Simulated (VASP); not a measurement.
AlN, 4 atoms in the cell. Symmetry: P6_3mc, No. 186, hexagonal system. Conventional cell: a = 3.130 Å, b = 3.130 Å, c = 5.018 Å, α = 90.00°, β = 90.00°, γ = 120.00°. Al (site symmetry 3m) has 4 N at 1.90 to 1.91 Å within 2.5 Å. Within 2.5 Å of N (site symmetry 3m) lie 4 Al at 1.90 to 1.91 Å. 

* Program: VASP 6.6.1
* Task: single point
* Functional: PBE
* Potentials or basis: VASP PAW PBE potentials, release 64 (Al, N)
* Cutoff: 600 eV
* k mesh: 9 × 9 × 6
* Occupations: gaussian, width 0.02 eV
* Spin: no spin polarisation
* Dipole correction: no
* Further INCAR settings: ALGO = Normal; EDIFF = 1e-06; NBANDS = 16

Potentials or basis: VASP PAW PBE potentials, release 64 (Al, N).

The run is started by

```bash
$ cat potpaw_PBE.64/Al/POTCAR potpaw_PBE.64/N/POTCAR > POTCAR
$ mpirun -np 1 vasp_std > vasp.out
```

Hardware: 1 thread of Intel Xeon 8481C (shared host).

**Question.** Estimate the wall time of this run.

**Answer.** Wall time 44 s on 1 thread of Intel Xeon 8481C (shared host), peak memory 0.19 GiB. Counts: scf iterations 13, k points 48.
